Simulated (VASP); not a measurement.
# TaO3 (Pm-3m) in VASP: single point with LDA

Aim: the single point of TaO3 with LDA.

Everything below comes from runs of VASP 6.6.1. Logs are shortened: lines on timing, memory, paths and dates and some standing lists are left out, and cuts for length are marked.

## Step 1: The cell of the first run

The structure is cubic, space group Pm-3m (No. 221). Conventional cell: a = 3.960 Å, b = 3.960 Å, c = 3.960 Å, α = 90.00°, β = 90.00°, γ = 90.00°. Ta (site symmetry m-3m) has 6 O at 1.98 Å within 2.6 Å. Within 2.6 Å of O (site symmetry 4/mmm) lie 2 Ta at 1.98 Å.

## Step 2: Single point, LDA

INCAR

```
ALGO = Normal ; EDIFF = 1E-6
ENCUT = 600 ; GGA = CA
GGA_COMPAT = False ; ISIF = 2
ISMEAR = -1 ; LASPH = True
LCHARG = False ; LREAL = False
LWAVE = False ; NBANDS = 22
NELM = 120 ; PREC = Accurate
SIGMA = 0.05
```

KPOINTS

```
k-points
0
Gamma
  4 4 4
```

POSCAR

```
TaO3
1.0
    3.9603400000      0.0000000000      0.0000000000
    0.0000000000      3.9603400000      0.0000000000
    0.0000000000      0.0000000000      3.9603400000
Ta O
1 3
Direct
    0.5000000000      0.5000000000      0.5000000000
    0.0000000000      0.5000000000      0.5000000000
    0.5000000000      0.5000000000      0.0000000000
    0.5000000000      0.0000000000      0.5000000000
```

Potentials or basis: VASP PAW LDA potentials, release 64 (Ta_pv, O).

Started as:

```console
$ cat potpaw_LDA.64/Ta_pv/POTCAR potpaw_LDA.64/O/POTCAR > POTCAR
$ mpirun -np 1 vasp_std > vasp.out
```

OUTCAR:

```text
EDIFF = 1E-6
   ENCUT = 600
   GGA = CA
   ISIF = 2
   ISMEAR = -1
   LASPH = True
   LREAL = False
   NELM = 120
   PREC = Accurate

 ion  position               nearest neighbor table
   1  0.500  0.500  0.500-   2 1.98   3 1.98   4 1.98   3 1.98   4 1.98   2 1.98
   2  0.000  0.500  0.500-   1 1.98   1 1.98
   3  0.500  0.500  0.000-   1 1.98   1 1.98
   4  0.500  0.000  0.500-   1 1.98   1 1.98

  LATTYP: Found a simple cubic cell.
 ALAT       =     3.9603400000

  Lattice vectors:

 A1 = (   3.9603400000,   0.0000000000,   0.0000000000)
 A2 = (   0.0000000000,   3.9603400000,   0.0000000000)
 A3 = (   0.0000000000,   0.0000000000,   3.9603400000)

Analysis of symmetry for initial positions (statically):
=====================================================================
 Subroutine PRICEL returns:
 Original cell was already a primitive cell.

 Routine SETGRP: Setting up the symmetry group for a
 simple cubic supercell.

 Subroutine GETGRP returns: Found 48 space group operations
 (whereof 48 operations were pure point group operations)
 out of a pool of 48 trial point group operations.

The static configuration has the point symmetry O_h .

Analysis of symmetry for dynamics (positions and initial velocities):
=====================================================================
 Subroutine PRICEL returns:
 Original cell was already a primitive cell.

 Routine SETGRP: Setting up the symmetry group for a
 simple cubic supercell.

 Subroutine GETGRP returns: Found 48 space group operations
 (whereof 48 operations were pure point group operations)
 out of a pool of 48 trial point group operations.

The dynamic configuration has the point symmetry O_h .

 Subroutine INISYM returns: Found 48 space group operations
 (whereof 48 operations are pure point group operations),
 and found     1 'primitive' translations

----------------------------------------------------------------------------------------

                                     Primitive cell

  volume of cell :      62.1151

  direct lattice vectors                    reciprocal lattice vectors
     3.960340000  0.000000000  0.000000000     0.252503573  0.000000000  0.000000000
     0.000000000  3.960340000  0.000000000     0.000000000  0.252503573  0.000000000
     0.000000000  0.000000000  3.960340000     0.000000000  0.000000000  0.252503573

  length of vectors
     3.960340000  3.960340000  3.960340000     0.252503573  0.252503573  0.252503573

  position of ions in fractional coordinates (direct lattice)
     0.500000000  0.500000000  0.500000000
     0.000000000  0.500000000  0.500000000
     0.500000000  0.500000000  0.000000000
     0.500000000  0.000000000  0.500000000

  ion indices of the primitive-cell ions
   primitive index   ion index
                 1           1
                 2           2
                 3           3
                 4           4

----------------------------------------------------------------------------------------

 KPOINTS: k-points

Automatic generation of k-mesh.
 Grid dimensions read from file:
 generate k-points for:    4    4    4

 Generating k-lattice:

  Cartesian coordinates                     Fractional coordinates (reciprocal lattice)
     0.063125893  0.000000000  0.000000000     0.250000000  0.000000000  0.000000000
     0.000000000  0.063125893  0.000000000     0.000000000  0.250000000  0.000000000
     0.000000000  0.000000000  0.063125893     0.000000000  0.000000000  0.250000000

  Length of vectors
     0.063125893  0.063125893  0.063125893

  Shift w.r.t. Gamma in fractional coordinates (k-lattice)
     0.000000000  0.000000000  0.000000000

 Subroutine IBZKPT returns following result:
 ===========================================

 Found     10 irreducible k-points:

 Following reciprocal coordinates:
            Coordinates               Weight
  0.000000  0.000000  0.000000      1.000000
  0.250000  0.000000  0.000000      6.000000
  0.500000  0.000000  0.000000      3.000000
  0.250000  0.250000  0.000000     12.000000
  0.500000  0.250000  0.000000     12.000000
  0.500000  0.500000  0.000000      3.000000
  0.250000  0.250000  0.250000      8.000000
  0.500000  0.250000  0.250000     12.000000
  0.500000  0.500000  0.250000      6.000000
  0.500000  0.500000  0.500000      1.000000
   k-points           NKPTS =     10   k-points in BZ     NKDIM =     10   number of bands    NBANDS=     22
   number of dos      NEDOS =    301   number of ions     NIONS =      4
   total plane-waves  NPLWV =  32768
   dimension x,y,z NGX =    32 NGY =   32 NGZ =   32
   dimension x,y,z NGXF=    64 NGYF=   64 NGZF=   64
   ions per type =               1   3
   NGX,Y,Z   is equivalent  to a cutoff of  13.43, 13.43, 13.43 a.u.
   NGXF,Y,Z  is equivalent  to a cutoff of  26.87, 26.87, 26.87 a.u.
 SYSTEM =  unknown system
   PREC   = accura    normal or accurate (medium, high low for compatibility)
   ISTART =      0    job   : 0-new  1-cont  2-samecut
   ICHARG =      2    charge: 1-file 2-atom 10-const
   ISPIN  =      1    spin polarized calculation?
   LNONCOLLINEAR =      F non collinear calculations
   LSORBIT =      F    spin-orbit coupling
   LASPH  =      T    aspherical Exc in radial PAW
   ENCUT  =  600.0 eV  44.10 Ry    6.64 a.u.   7.91  7.91  7.91*2*pi/ulx,y,z
   NELM   =    120;   NELMIN=  2; NELMDL= -5     # of ELM steps
   EDIFF  = 0.1E-05   stopping-criterion for ELM
   LREAL  =      F    real-space projection
   EDIFFG = 0.1E-04   stopping-criterion for IOM
   NSW    =      0    number of steps for IOM
   IBRION =     -1    ionic relax: 0-MD 1-quasi-New 2-CG
   NFREE  =      0    steps in history (QN), initial steepest desc. (CG)
   ISIF   =      2    stress and relaxation
   ISYM   =      2    0-nonsym 1-usesym 2-fastsym
   POTIM  = 0.5000    time-step for ionic-motion
   TEBEG  =    0.0;   TEEND  =   0.0 temperature during run
   PSTRESS=    0.0 pullay stress
   NELECT =      29.0000    total number of electrons
   NUPDOWN=      -1.0000    fix difference up-down
   EMIN   =  10.00;   EMAX   =-10.00  energy-range for DOS
   EFERMI =   0.00;   METHOD = LEGACY
   ISMEAR =    -1;   SIGMA  =   0.05  broadening in eV -4-tet -1-fermi 0-gaus
   EFERMI_NEDOS =   21; number of points for ismear=-14 and -15
   IALGO  =     38    algorithm
   IMIX   =      4    mixing-type and parameters
     AMIX     =   0.40;   BMIX     =  1.00
     AMIX_MAG =   1.60;   BMIX_MAG =  1.00
  volume/ion in A,a.u.               =      15.53       104.79
  Fermi-wavevector in a.u.,A,eV,Ry     =   1.270014  2.399978 21.945305  1.612934
  Thomas-Fermi vector in A             =   2.403024
   LORBIT       =      0    0 simple, 1 ext, 2 COOP (PROOUT), +10 PAW based schemes
   GGA     = CA    functional components
   LHFCALC =     F    Hartree Fock is set to
   AEXX    =    0.0000 exact exchange contribution
   IVDW    =     0    specifies the selected vdW correction
   LEPSILON=     F    determine dielectric tensor
   LRPA    =     F    only Hartree local field effects (RPA)
 non-spin polarized calculation
  energy-cutoff  :      600.00
  volume of cell :       62.12
 maximum number of plane-waves:      2103
 NGX is ok and might be reduce to    32

 number of electron      28.9999984 magnetization

 Free energy of the ion-electron system (eV)
  ---------------------------------------------------
  ext. energy  EPLUGINS =         0.00000000
  ---------------------------------------------------
  free energy    TOTEN  =       -38.66040502 eV

  energy without entropy =      -38.61483182  energy(sigma->0) =      -38.63761842

 E-fermi :  -1.3243     XC(G=0):  -9.6745

 val. band max:       -1.3456679430   @ k =   0.5000   0.2500   0.0000
 cond. band min:      -1.2541567203   @ k =   0.5000   0.2500   0.2500
 fundamental gap:      0.0915112226
 Fermi energy:        -1.3242514151

 k-point     1 :       0.0000    0.0000    0.0000
  band No.  band energies     occupation
      1     -34.7304      2.00000
      2     -34.7304      2.00000
      3     -34.7304      2.00000
      4     -18.2523      2.00000
      5     -17.5322      2.00000
      6     -17.5322      2.00000
[... 14 lines left out ...]
     21       6.1337      0.00000
     22      12.0339      0.00000

 k-point     2 :       0.2500    0.0000    0.0000
  band No.  band energies     occupation
      1     -34.7796      2.00000
      2     -34.7286      2.00000
      3     -34.7286      2.00000
      4     -18.0763      2.00000
      5     -17.5236      2.00000
      6     -17.1278      2.00000
[... 14 lines left out ...]
     21       7.9267      0.00000
     22      11.1547      0.00000

 k-point     3 :       0.5000    0.0000    0.0000
  band No.  band energies     occupation
      1     -34.8278      2.00000
      2     -34.7267      2.00000
      3     -34.7267      2.00000
      4     -17.9946      2.00000
      5     -17.5152      2.00000
      6     -16.5264      2.00000
[... 14 lines left out ...]
     21       8.0609      0.00000
     22      10.2736      0.00000

 k-point     4 :       0.2500    0.2500    0.0000
  band No.  band energies     occupation
      1     -34.7778      2.00000
      2     -34.7774      2.00000
      3     -34.7267      2.00000
      4     -17.8717      2.00000
      5     -17.2078      2.00000
      6     -17.0564      2.00000
[... 14 lines left out ...]
     21       9.1130      0.00000
     22      11.5340      0.00000

 k-point     5 :       0.5000    0.2500    0.0000
  band No.  band energies     occupation
      1     -34.8258      2.00000
      2     -34.7756      2.00000
      3     -34.7249      2.00000
      4     -17.7983      2.00000
      5     -17.1286      2.00000
      6     -16.5133      2.00000
[... 14 lines left out ...]
     21       9.3171      0.00000
     22      10.9150      0.00000

 k-point     6 :       0.5000    0.5000    0.0000
  band No.  band energies     occupation
      1     -34.8237      2.00000
      2     -34.8237      2.00000
      3     -34.7230      2.00000
      4     -17.7384      2.00000
      5     -16.5001      2.00000
      6     -16.5001      2.00000
[... 14 lines left out ...]
     21      10.6421      0.00000
     22      10.6421      0.00000

 k-point     7 :       0.2500    0.2500    0.2500
  band No.  band energies     occupation
      1     -34.7760      2.00000
      2     -34.7754      2.00000
      3     -34.7754      2.00000
      4     -17.4487      2.00000
      5     -17.0464      2.00000
      6     -17.0464      2.00000
[... 14 lines left out ...]
     21       9.1318      0.00000
     22      11.5329      0.00000

 k-point     8 :       0.5000    0.2500    0.2500
  band No.  band energies     occupation
      1     -34.8237      2.00000
      2     -34.7738      2.00000
      3     -34.7735      2.00000
      4     -17.3048      2.00000
      5     -17.0363      2.00000
      6     -16.5006      2.00000
[... 14 lines left out ...]
     21       9.8182      0.00000
     22      11.2236      0.00000

 k-point     9 :       0.5000    0.5000    0.2500
  band No.  band energies     occupation
      1     -34.8217      2.00000
      2     -34.8217      2.00000
      3     -34.7717      2.00000
      4     -17.1609      2.00000
      5     -16.4878      2.00000
      6     -16.4878      2.00000
[... 14 lines left out ...]
     21      11.1656      0.00000
     22      11.1656      0.00000

 k-point    10 :       0.5000    0.5000    0.5000
  band No.  band energies     occupation
      1     -34.8196      2.00000
      2     -34.8196      2.00000
      3     -34.8196      2.00000
      4     -16.4753      2.00000
      5     -16.4753      2.00000
      6     -16.4753      2.00000
[... 14 lines left out ...]
     21      12.1879      0.00000
     22      12.4181      0.00000

------------------------ aborting loop because EDIFF is reached ----------------------------------------

  FORCE on cell =-STRESS in cart. coord.  units (eV):
  Direction    XX          YY          ZZ          XY          YZ          ZX
  --------------------------------------------------------------------------------------
  -------------------------------------------------------------------------------------
  Total       -3.2086172     -3.2086172     -3.2086172      0.0000000      0.0000000      0.0000000
  in kB      -82.7620192    -82.7620192    -82.7620192      0.0000000      0.0000000      0.0000000
  external PRESSURE =     -82.7620192 kB  Pullay stress =       0.0000000 kB

 VOLUME and BASIS-vectors are now :
 -----------------------------------------------------------------------------
  energy-cutoff  :      600.00
  volume of cell :       62.12
      direct lattice vectors                 reciprocal lattice vectors
     3.960340000  0.000000000  0.000000000     0.252503573  0.000000000  0.000000000
     0.000000000  3.960340000  0.000000000     0.000000000  0.252503573  0.000000000
     0.000000000  0.000000000  3.960340000     0.000000000  0.000000000  0.252503573

 POSITION                                       TOTAL-FORCE (eV/Angst)
 -----------------------------------------------------------------------------------
      1.98017      1.98017      1.98017         0.000000      0.000000      0.000000
      0.00000      1.98017      1.98017         0.000000      0.000000      0.000000
      1.98017      1.98017      0.00000         0.000000      0.000000      0.000000
      1.98017      0.00000      1.98017         0.000000      0.000000      0.000000
 -----------------------------------------------------------------------------------
    total drift:                                0.000000     -0.000000     -0.000000

  FREE ENERGIE OF THE ION-ELECTRON SYSTEM (eV)
  ---------------------------------------------------
  free  energy   TOTEN  =       -38.6604050188 eV

  energy  without entropy=      -38.6148318176  energy(sigma->0) =      -38.63761842
```

Wall time 12 s (1 thread of Intel Xeon (Emerald Rapids), shared host); peak memory 0.16 GiB.

Results:

- Free energy: -38.6604 eV
- Pressure: -8.3 GPa
- Band gap on the k mesh: zero (an odd number of electrons rules out a gap without spin polarisation)

Caveat: the k points lie up to 0.40 Å⁻¹ apart, too coarse for converged energies and pressures of a metal; spin-orbit coupling is left out, which moves the levels of the heavy elements; an odd number of electrons without spin polarisation forces a metal; a magnetic or distorted state may lie lower.

The gap in the log of VASP goes by the Fermi energy; the results here count the filled bands.